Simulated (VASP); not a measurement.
# FeI3 (Fm-3m) in VASP: single point with PBE

Aim: the single point of FeI3 with PBE.

Everything below comes from runs of VASP 6.6.1. Logs are shortened: lines on timing, memory, paths and dates and some standing lists are left out, and cuts for length are marked.

### Step 1. The cell of the first run

Symmetry: Fm-3m, No. 225, cubic system. Conventional cell: a = 7.860 Å, b = 7.860 Å, c = 7.860 Å, α = 90.00°, β = 90.00°, γ = 90.00°. Fe (site symmetry m-3m) has 14 I at 3.40 to 3.93 Å within 4.5 Å. I (site symmetry -43m) has 4 Fe at 3.40 Å and 10 I at 3.40 to 3.93 Å within 4.5 Å. Within 4.5 Å of I (site symmetry m-3m) lie 8 I at 3.40 Å and 6 Fe at 3.93 Å.

### Step 2. Single point, PBE, collinear spin, ferromagnetic start

File INCAR:

```
SYSTEM = FeI3
ALGO = Normal
EDIFF = 1E-6
ENCUT = 520
GGA = PE
ISIF = 2
ISMEAR = 0
ISPIN = 2
LASPH = .TRUE.
LCHARG = .FALSE.
LMAXMIX = 4
LORBIT = 11
LREAL = .FALSE.
LWAVE = .FALSE.
MAGMOM = 3.89 0 0 0
NBANDS = 26
NELM = 150
PREC = Accurate
SIGMA = 0.1
```

File KPOINTS:

```
k-points
0
G
  10 10 10
  0 0 0
```

File POSCAR:

```
FeI3
1.0
    0.0000000000      3.9302358082      3.9302358082
    3.9302358082      0.0000000000      3.9302358082
    3.9302358082      3.9302358082      0.0000000000
Fe I
1 3
Direct
    0.0000000000      0.0000000000      0.0000000000
    0.2500000000      0.2500000000      0.2500000000
    0.7500000000      0.7500000000      0.7500000000
    0.5000000000      0.5000000000      0.5000000000
```

Potentials or basis: VASP PAW PBE potentials, release 64 (Fe, I).

On the command line:

```sh
$ cat potpaw_PBE.64/Fe/POTCAR potpaw_PBE.64/I/POTCAR > POTCAR
$ mpirun -np 1 vasp_std > vasp.out
```

OUTCAR:

```text
SYSTEM = FeI3
   EDIFF = 1E-6
   ENCUT = 520
   GGA = PE
   ISIF = 2
   ISMEAR = 0
   ISPIN = 2
   LASPH = .TRUE.
   LORBIT = 11
   LREAL = .FALSE.
   NELM = 150
   PREC = Accurate

 ion  position               nearest neighbor table
   1  0.000  0.000  0.000-
   2  0.250  0.250  0.250-   4 3.40   4 3.40   4 3.40   4 3.40
   3  0.750  0.750  0.750-   4 3.40   4 3.40   4 3.40   4 3.40
   4  0.500  0.500  0.500-   2 3.40   3 3.40   2 3.40   2 3.40   2 3.40   3 3.40   3 3.40   3 3.40

  LATTYP: Found a face centered cubic cell.
 ALAT       =     7.8604716164

  Lattice vectors:

 A1 = (   0.0000000000,   3.9302358082,   3.9302358082)
 A2 = (   3.9302358082,   0.0000000000,   3.9302358082)
 A3 = (   3.9302358082,   3.9302358082,   0.0000000000)

Analysis of symmetry for initial positions (statically):
=====================================================================
 Subroutine PRICEL returns:
 Original cell was already a primitive cell.

 Routine SETGRP: Setting up the symmetry group for a
 face centered cubic supercell.

 Subroutine GETGRP returns: Found 48 space group operations
 (whereof 48 operations were pure point group operations)
 out of a pool of 48 trial point group operations.

The static configuration has the point symmetry O_h .

Analysis of symmetry for dynamics (positions and initial velocities):
=====================================================================
 Subroutine PRICEL returns:
 Original cell was already a primitive cell.

 Routine SETGRP: Setting up the symmetry group for a
 face centered cubic supercell.

 Subroutine GETGRP returns: Found 48 space group operations
 (whereof 48 operations were pure point group operations)
 out of a pool of 48 trial point group operations.

The dynamic configuration has the point symmetry O_h .

Analysis of structural, dynamic, and magnetic symmetry:
=====================================================================
 Subroutine PRICEL returns:
 Original cell was already a primitive cell.

 Routine SETGRP: Setting up the symmetry group for a
 face centered cubic supercell.

 Subroutine GETGRP returns: Found 48 space group operations
 (whereof 48 operations were pure point group operations)
 out of a pool of 48 trial point group operations.

The overall configuration has the point symmetry O_h .

 Subroutine INISYM returns: Found 48 space group operations
 (whereof 48 operations are pure point group operations),
 and found     1 'primitive' translations

----------------------------------------------------------------------------------------

                                     Primitive cell

  volume of cell :     121.4188

  direct lattice vectors                    reciprocal lattice vectors
     0.000000000  3.930235808  3.930235808    -0.127218830  0.127218830  0.127218830
     3.930235808  0.000000000  3.930235808     0.127218830 -0.127218830  0.127218830
     3.930235808  3.930235808  0.000000000     0.127218830  0.127218830 -0.127218830

  length of vectors
     5.558192783  5.558192783  5.558192783     0.220349477  0.220349477  0.220349477

  position of ions in fractional coordinates (direct lattice)
     0.000000000  0.000000000  0.000000000
     0.250000000  0.250000000  0.250000000
     0.750000000  0.750000000  0.750000000
     0.500000000  0.500000000  0.500000000

  ion indices of the primitive-cell ions
   primitive index   ion index
                 1           1
                 2           2
                 3           3
                 4           4

----------------------------------------------------------------------------------------

 KPOINTS: k-points

Automatic generation of k-mesh.
 Grid dimensions read from file:
 generate k-points for:   10   10   10

 Generating k-lattice:

  Cartesian coordinates                     Fractional coordinates (reciprocal lattice)
    -0.012721883  0.012721883  0.012721883     0.100000000  0.000000000  0.000000000
     0.012721883 -0.012721883  0.012721883     0.000000000  0.100000000  0.000000000
     0.012721883  0.012721883 -0.012721883     0.000000000  0.000000000  0.100000000

  Length of vectors
     0.022034948  0.022034948  0.022034948

  Shift w.r.t. Gamma in fractional coordinates (k-lattice)
     0.000000000  0.000000000  0.000000000

 Subroutine IBZKPT returns following result:
 ===========================================

 Found     47 irreducible k-points:

 Following reciprocal coordinates:
            Coordinates               Weight
  0.000000  0.000000  0.000000      1.000000
  0.100000  0.000000  0.000000      8.000000
  0.200000  0.000000  0.000000      8.000000
  0.300000  0.000000  0.000000      8.000000
  0.400000  0.000000  0.000000      8.000000
  0.500000  0.000000  0.000000      4.000000
[... 16 lines left out ...]
  0.300000  0.300000  0.000000      6.000000
  0.400000  0.300000  0.000000     24.000000
 [... further k-points ...]
   k-points           NKPTS =     47   k-points in BZ     NKDIM =     47   number of bands    NBANDS=     26
   number of dos      NEDOS =    301   number of ions     NIONS =      4
   total plane-waves  NPLWV =  74088
   dimension x,y,z NGX =    42 NGY =   42 NGZ =   42
   dimension x,y,z NGXF=    84 NGYF=   84 NGZF=   84
   ions per type =               1   3
   NGX,Y,Z   is equivalent  to a cutoff of  12.56, 12.56, 12.56 a.u.
   NGXF,Y,Z  is equivalent  to a cutoff of  25.12, 25.12, 25.12 a.u.
 SYSTEM =  FeI3
   PREC   = accura    normal or accurate (medium, high low for compatibility)
   ISTART =      0    job   : 0-new  1-cont  2-samecut
   ICHARG =      2    charge: 1-file 2-atom 10-const
   ISPIN  =      2    spin polarized calculation?
   LNONCOLLINEAR =      F non collinear calculations
   LSORBIT =      F    spin-orbit coupling
   LASPH  =      T    aspherical Exc in radial PAW
   ENCUT  =  520.0 eV  38.22 Ry    6.18 a.u.  10.33 10.33 10.33*2*pi/ulx,y,z
   NELM   =    150;   NELMIN=  2; NELMDL= -5     # of ELM steps
   EDIFF  = 0.1E-05   stopping-criterion for ELM
   LREAL  =      F    real-space projection
   EDIFFG = 0.1E-04   stopping-criterion for IOM
   NSW    =      0    number of steps for IOM
   IBRION =     -1    ionic relax: 0-MD 1-quasi-New 2-CG
   NFREE  =      0    steps in history (QN), initial steepest desc. (CG)
   ISIF   =      2    stress and relaxation
   ISYM   =      2    0-nonsym 1-usesym 2-fastsym
   POTIM  = 0.5000    time-step for ionic-motion
   TEBEG  =    0.0;   TEEND  =   0.0 temperature during run
   PSTRESS=    0.0 pullay stress
   NELECT =      29.0000    total number of electrons
   NUPDOWN=      -1.0000    fix difference up-down
   EMIN   =  10.00;   EMAX   =-10.00  energy-range for DOS
   EFERMI =   0.00;   METHOD = LEGACY
   ISMEAR =     0;   SIGMA  =   0.10  broadening in eV -4-tet -1-fermi 0-gaus
   EFERMI_NEDOS =   21; number of points for ismear=-14 and -15
   IALGO  =     38    algorithm
   IMIX   =      4    mixing-type and parameters
     AMIX     =   0.40;   BMIX     =  1.00
     AMIX_MAG =   1.60;   BMIX_MAG =  1.00
  volume/ion in A,a.u.               =      30.35       204.84
  Fermi-wavevector in a.u.,A,eV,Ry     =   1.015731  1.919454 14.037271  1.031710
  Thomas-Fermi vector in A             =   2.149034
   LORBIT       =     11    0 simple, 1 ext, 2 COOP (PROOUT), +10 PAW based schemes
   GGA     = PE    functional components
   LHFCALC =     F    Hartree Fock is set to
   AEXX    =    0.0000 exact exchange contribution
   IVDW    =     0    specifies the selected vdW correction
   LEPSILON=     F    determine dielectric tensor
   LRPA    =     F    only Hartree local field effects (RPA)
 spin polarized calculation
 Gauss-broadening in eV      SIGMA  =   0.10
  energy-cutoff  :      520.00
  volume of cell :      121.42
 maximum number of plane-waves:      3294
 NGX is ok and might be reduce to    42

 number of electron      28.9999992 magnetization       4.1657179

 Free energy of the ion-electron system (eV)
  ---------------------------------------------------
  ext. energy  EPLUGINS =         0.00000000
  ---------------------------------------------------
  free energy    TOTEN  =        -9.62805067 eV

  energy without entropy =       -9.58039083  energy(sigma->0) =       -9.60422075

 E-fermi :   5.0175     XC(G=0):  -9.4229

 val. band max:        5.0166269482   @ k =   0.4000   0.3000   0.0000
 cond. band min:       5.0192546177   @ k =  -0.4000   0.4000   0.1000
 fundamental gap:      0.0026276695
 Fermi energy:         5.0175376990

 spin component 1

 k-point     1 :       0.0000    0.0000    0.0000
  band No.  band energies     occupation
      1      -8.9258      1.00000
      2      -7.0440      1.00000
      3      -6.2145      1.00000
      4       0.9719      1.00000
      5       0.9719      1.00000
      6       0.9719      1.00000
[... 18 lines left out ...]
     25      15.4856      0.00000
     26      15.4856      0.00000

 k-point     2 :       0.1000    0.0000    0.0000
  band No.  band energies     occupation
      1      -8.8810      1.00000
      2      -7.0722      1.00000
      3      -6.2660      1.00000
      4       0.8800      1.00000
      5       0.9468      1.00000
      6       0.9468      1.00000
[... 18 lines left out ...]
     25      15.2733      0.00000
     26      15.6018      0.00000

 k-point     3 :       0.2000    0.0000    0.0000
  band No.  band energies     occupation
      1      -8.7504      1.00000
      2      -7.1572      1.00000
      3      -6.4042      1.00000
      4       0.8097      1.00000
      5       0.8721      1.00000
      6       0.8721      1.00000
[... 572 lines left out ...]
 k-point    23 :       0.3000    0.3000    0.0000
  band No.  band energies     occupation
      1      -8.4164      1.00000
      2      -7.2781      1.00000
      3      -6.7928      1.00000
      4       0.2853      1.00000
      5       0.2853      1.00000
      6       1.1033      1.00000
[... 18 lines left out ...]
     25      13.7411      0.00000
     26      14.6190      0.00000

 k-point    24 :       0.4000    0.3000    0.0000
  band No.  band energies     occupation
      1      -8.2275      1.00000
      2      -7.3480      1.00000
      3      -6.9809      1.00000
      4       0.1610      1.00000
      5       0.2149      1.00000
      6       1.0483      1.00000
[... 18 lines left out ...]
     25      13.6740      0.00000
     26      13.9970      0.00000

 [... further k-points ...]

 spin component 2

 k-point     1 :       0.0000    0.0000    0.0000
  band No.  band energies     occupation
      1      -8.7944      1.00000
      2      -6.9185      1.00000
      3      -6.0598      1.00000
      4       1.5977      1.00000
      5       1.5977      1.00000
      6       1.5977      1.00000
[... 18 lines left out ...]
     25      15.6050      0.00000
     26      15.6050      0.00000

 k-point     2 :       0.1000    0.0000    0.0000
  band No.  band energies     occupation
      1      -8.7496      1.00000
      2      -6.9468      1.00000
      3      -6.1117      1.00000
      4       1.3016      1.00000
      5       1.4738      1.00000
      6       1.4738      1.00000
[... 18 lines left out ...]
     25      15.3957      0.00000
     26      15.7499      0.00000

 k-point     3 :       0.2000    0.0000    0.0000
  band No.  band energies     occupation
      1      -8.6189      1.00000
      2      -7.0319      1.00000
      3      -6.2511      1.00000
      4       1.0814      1.00000
      5       1.2886      1.00000
      6       1.2886      1.00000
[... 572 lines left out ...]
 k-point    23 :       0.3000    0.3000    0.0000
  band No.  band energies     occupation
      1      -8.2851      1.00000
      2      -7.1531      1.00000
      3      -6.6420      1.00000
      4       0.4561      1.00000
      5       0.4561      1.00000
      6       1.4285      1.00000
[... 18 lines left out ...]
     25      13.8850      0.00000
     26      14.8670      0.00000

 k-point    24 :       0.4000    0.3000    0.0000
  band No.  band energies     occupation
      1      -8.0965      1.00000
      2      -7.2233      1.00000
      3      -6.8307      1.00000
      4       0.3203      1.00000
      5       0.3664      1.00000
      6       1.3449      1.00000
[... 18 lines left out ...]
     25      13.9246      0.00000
     26      14.2413      0.00000

 [... further k-points ...]
[... 5 lines left out ...]
  --------------------------------------------------------------------------------------
  -------------------------------------------------------------------------------------
  Total        0.0383926      0.0383926      0.0383926      0.0000000     -0.0000000      0.0000000
  in kB        0.5066084      0.5066084      0.5066084      0.0000000     -0.0000000      0.0000000
  external PRESSURE =       0.5066084 kB  Pullay stress =       0.0000000 kB

 VOLUME and BASIS-vectors are now :
 -----------------------------------------------------------------------------
  energy-cutoff  :      520.00
  volume of cell :      121.42
      direct lattice vectors                 reciprocal lattice vectors
     0.000000000  3.930235808  3.930235808    -0.127218830  0.127218830  0.127218830
     3.930235808  0.000000000  3.930235808     0.127218830 -0.127218830  0.127218830
     3.930235808  3.930235808  0.000000000     0.127218830  0.127218830 -0.127218830

 POSITION                                       TOTAL-FORCE (eV/Angst)
 -----------------------------------------------------------------------------------
      0.00000      0.00000      0.00000         0.000000      0.000000     -0.000000
      1.96512      1.96512      1.96512        -0.000000      0.000000      0.000000
      5.89535      5.89535      5.89535         0.000000     -0.000000     -0.000000
      3.93024      3.93024      3.93024         0.000000      0.000000     -0.000000
 -----------------------------------------------------------------------------------
    total drift:                               -0.000000     -0.000000      0.000000

  FREE ENERGIE OF THE ION-ELECTRON SYSTEM (eV)
  ---------------------------------------------------
  free  energy   TOTEN  =        -9.6280506656 eV

  energy  without entropy=       -9.5803908282  energy(sigma->0) =       -9.60422075

 total charge

# of ion       s       p       d       tot
------------------------------------------
    1        0.238   0.103   6.022   6.363
    2        1.541   2.636   0.033   4.210
    3        1.541   2.636   0.033   4.210
    4        1.546   2.666   0.034   4.245
--------------------------------------------------
tot          4.864   8.041   6.122  19.028

 magnetization (x)

# of ion       s       p       d       tot
------------------------------------------
    1        0.048   0.012   3.399   3.458
    2        0.006   0.122  -0.000   0.128
    3        0.006   0.122  -0.000   0.128
    4        0.006   0.159   0.001   0.166
--------------------------------------------------
tot          0.066   0.415   3.400   3.881
```

It took 13 min on 1 thread of Intel Xeon 8481C, shared host; peak memory 0.46 GiB.

What came out:

| Item | Value |
| --- | --- |
| Free energy | -9.6281 eV |
| Pressure | 0.1 GPa |
| Net moment | 4.17 μB per cell |
| Site moments | Fe +3.46; I +0.13, +0.17 (each value once) μB |
| Valence electrons inside the program's atomic spheres | Fe 6.36; I 4.21, 4.25 (each value once) |

Caveat: spin-orbit coupling is left out, which moves the levels of the heavy elements; semilocal functionals often make such compounds metallic where correlation or magnetic order opens a gap, which also shifts bond lengths.
